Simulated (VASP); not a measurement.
# WS2 (R3m) in VASP: notebook

Runs on WS2. Level: PBE. Tasks: single point.

All numbers are computed with VASP 6.6.1; they aren't measurements. Logs are shortened: lines on timing, memory, paths and dates and some standing lists are left out, and cuts for length are marked.

## 1. The cell of the first run

The structure is trigonal, space group R3m (No. 160). Conventional cell: a = 3.115 Å, b = 3.115 Å, c = 18.240 Å, α = 90.00°, β = 90.00°, γ = 120.00°. Within 3.2 Å of W (site symmetry 3m) lie 6 S at 2.40 Å and 6 W at 3.12 Å. Within 3.2 Å of S (site symmetry 3m) lie 3 W at 2.40 Å and 7 S at 3.12 to 3.17 Å. Within 3.2 Å of S (site symmetry 3m) lie 3 W at 2.40 Å and 7 S at 3.12 to 3.17 Å.

## 2. Single point, PBE, collinear spin (17.03 Å³/atom)

INCAR

```
SYSTEM = WS2
PREC = Accurate ; ENCUT = 520
EDIFF = 1E-6 ; ISMEAR = -1
SIGMA = 0.02 ; LREAL = .False.
LASPH = .True. ; NELM = 150
ALGO = Normal ; ISIF = 2
LWAVE = .False. ; LCHARG = .True.
ISPIN = 2 ; MAGMOM = 2 0 0
LORBIT = 11 ; LMAXMIX = 4
GGA = PE ; LVHAR = .True.
NBANDS = 24 ; KPAR = 4
```

KPOINTS

```
Automatic mesh
0
Gamma
  16 16 16
  0 0 0
```

POSCAR

```
WS2
1.0
    1.5576595462      0.8993151583      6.0800348339
   -1.5576595462      0.8993151583      6.0800348339
    0.0000000000     -1.7986303166      6.0800348339
W S
1 2
Direct
    0.0006556133      0.0006556133      0.0006556133
    0.2469987484      0.2469987484      0.2469987484
    0.4210456383      0.4210456383      0.4210456383
```

Potentials or basis: VASP PAW PBE potentials, release 64 (W_sv, S).

Run with:

```sh
> cat potpaw_PBE.64/W_sv/POTCAR potpaw_PBE.64/S/POTCAR > POTCAR
> mpirun -np 4 vasp_std > vasp.out
```

OUTCAR:

```text
SYSTEM = WS2
   PREC = Accurate
   ENCUT = 520
   EDIFF = 1E-6
   ISMEAR = -1
   LREAL = .False.
   LASPH = .True.
   NELM = 150
   ISIF = 2
   ISPIN = 2
   LORBIT = 11
   GGA = PE

 ion  position               nearest neighbor table
   1  0.001  0.001  0.001-   2 2.40   2 2.40   2 2.40   3 2.40   3 2.40   3 2.40
   2  0.247  0.247  0.247-   1 2.40   1 2.40   1 2.40
   3  0.421  0.421  0.421-   1 2.40   1 2.40   1 2.40

  LATTYP: Found a trigonal (rhomboedric) cell.
 ALAT       =     6.3404963999
 COS(alpha) =     0.8792940837

  Lattice vectors:

 A1 = (   1.5576595462,   0.8993151583,   6.0800348339)
 A2 = (  -1.5576595462,   0.8993151583,   6.0800348339)
 A3 = (   0.0000000000,  -1.7986303166,   6.0800348339)

Analysis of symmetry for initial positions (statically):
=====================================================================
 Subroutine PRICEL returns:
 Original cell was already a primitive cell.

 Routine SETGRP: Setting up the symmetry group for a
 trigonal (rhombohedral) supercell.

 Subroutine GETGRP returns: Found  6 space group operations
 (whereof  6 operations were pure point group operations)
 out of a pool of 12 trial point group operations.

The static configuration has the point symmetry C_3v.

Analysis of symmetry for dynamics (positions and initial velocities):
=====================================================================
 Subroutine PRICEL returns:
 Original cell was already a primitive cell.

 Routine SETGRP: Setting up the symmetry group for a
 trigonal (rhombohedral) supercell.

 Subroutine GETGRP returns: Found  6 space group operations
 (whereof  6 operations were pure point group operations)
 out of a pool of 12 trial point group operations.

The dynamic configuration has the point symmetry C_3v.

Analysis of structural, dynamic, and magnetic symmetry:
=====================================================================
 Subroutine PRICEL returns:
 Original cell was already a primitive cell.

 Routine SETGRP: Setting up the symmetry group for a
 trigonal (rhombohedral) supercell.

 Subroutine GETGRP returns: Found  6 space group operations
 (whereof  6 operations were pure point group operations)
 out of a pool of 12 trial point group operations.

The overall configuration has the point symmetry C_3v.

 Subroutine INISYM returns: Found  6 space group operations
 (whereof  6 operations are pure point group operations),
 and found     1 'primitive' translations

----------------------------------------------------------------------------------------

                                     Primitive cell
[... 120 lines left out ...]
   AEXX    =    0.0000 exact exchange contribution
   IVDW    =     0    specifies the selected vdW correction
   LEPSILON=     F    determine dielectric tensor
   LRPA    =     F    only Hartree local field effects (RPA)
 spin polarized calculation
  energy-cutoff  :      520.00
  volume of cell :       51.10
 maximum number of plane-waves:      1392
   NGX = 23   NGY = 23   NGZ = 23

 number of electron      25.9999999 magnetization      -0.0002294

 number of electron      25.9999999 magnetization       0.0000841

 Free energy of the ion-electron system (eV)
  ---------------------------------------------------
  ext. energy  EPLUGINS =         0.00000000
  ---------------------------------------------------
  free energy    TOTEN  =       -23.54294371 eV

  energy without entropy =      -23.54294371  energy(sigma->0) =      -23.54294371

 E-fermi :   8.2815     XC(G=0): -11.2040

 val. band max:        7.9520045272   @ k =   0.5000   0.5000   0.5000
 cond. band min:       8.9070428433   @ k =  -0.1875   0.1875   0.0000
 fundamental gap:      0.9550383161
 Fermi energy:         8.2815031008

 spin component 1

 k-point     1 :       0.0000    0.0000    0.0000
  band No.  band energies     occupation
      1     -66.5793      1.00000
      2     -30.8710      1.00000
      3     -30.6424      1.00000
      4     -30.6424      1.00000
      5      -7.8006      1.00000
      6      -5.7596      1.00000
[... 637 lines left out ...]
     23      18.8979      0.00000
     24      19.8088      0.00000

 [... further k-points ...]

 spin component 2

 k-point     1 :       0.0000    0.0000    0.0000
  band No.  band energies     occupation
      1     -66.5792      1.00000
      2     -30.8709      1.00000
      3     -30.6423      1.00000
      4     -30.6423      1.00000
      5      -7.8006      1.00000
      6      -5.7596      1.00000
[... 637 lines left out ...]
     23      18.8979      0.00000
     24      19.8088      0.00000

 [... further k-points ...]

------------------------ aborting loop because EDIFF is reached ----------------------------------------

  FORCE on cell =-STRESS in cart. coord.  units (eV):
  Direction    XX          YY          ZZ          XY          YZ          ZX
  --------------------------------------------------------------------------------------
  -------------------------------------------------------------------------------------
  Total        2.7361618      2.7361618      1.4757401      0.0000000     -0.0000000      0.0000000
  in kB       85.7848475     85.7848475     46.2677838      0.0000000     -0.0000000      0.0000000
  external PRESSURE =      72.6124929 kB  Pullay stress =       0.0000000 kB

 VOLUME and BASIS-vectors are now :
 -----------------------------------------------------------------------------
  energy-cutoff  :      520.00
  volume of cell :       51.10
      direct lattice vectors                 reciprocal lattice vectors
     1.557659546  0.899315158  6.080034834     0.320994405  0.185326206  0.054824247
    -1.557659546  0.899315158  6.080034834    -0.320994405  0.185326206  0.054824247
     0.000000000 -1.798630317  6.080034834     0.000000000 -0.370652413  0.054824247

 POSITION                                       TOTAL-FORCE (eV/Angst)
 -----------------------------------------------------------------------------------
      0.00000      0.00000      0.01196         0.000000     -0.000000     -0.000570
      0.00000      0.00000      4.50528         0.000000      0.000000     -0.007142
      0.00000      0.00000      7.67992         0.000000      0.000000      0.007712
 -----------------------------------------------------------------------------------
    total drift:                               -0.000000     -0.000000      0.000158

  FREE ENERGIE OF THE ION-ELECTRON SYSTEM (eV)
  ---------------------------------------------------
  free  energy   TOTEN  =       -23.5429437138 eV

  energy  without entropy=      -23.5429437138  energy(sigma->0) =      -23.54294371

 total charge

# of ion       s       p       d       tot
------------------------------------------
    1        2.324   6.343   3.412  12.079
    2        1.362   2.372   0.000   3.734
    3        1.362   2.371   0.000   3.733
--------------------------------------------------
tot          5.048  11.086   3.412  19.546

 magnetization (x)

# of ion       s       p       d       tot
------------------------------------------
    1        0.000   0.000   0.000   0.000
    2       -0.000  -0.000   0.000  -0.000
    3       -0.000  -0.000   0.000  -0.000
--------------------------------------------------
tot         -0.000  -0.000   0.000  -0.000
```

Wall time 18 min (4 MPI ranks of Oxide Virtual Turin-like, shared host); peak memory 0.93 GiB.

Results:

```
Free energy                                           : -23.5429 eV
Pressure                                              : 7.3 GPa
Largest force                                         : 0.008 eV/Å
Band gap on the k mesh                                : 0.95 eV (least direct gap 2.25 eV)
Net moment                                            : 0.00 μB per cell
Valence electrons inside the program's atomic spheres : W 12.08; S 3.73
```

Forces in eV/Å, atoms in the order of the input:
```
W    0.000  0.000 -0.001
S    0.000  0.000 -0.007
S    0.000  0.000  0.008
```

Stress tensor (GPa, compression positive):
```
8.58 0.00 0.00
0.00 8.58 0.00
0.00 0.00 4.63
```

Caveat: the cell stands under pressure; spin-orbit coupling is left out, which moves the levels of the heavy elements. A k mesh can miss the band edges.

(Continued in part 2 of 2.)
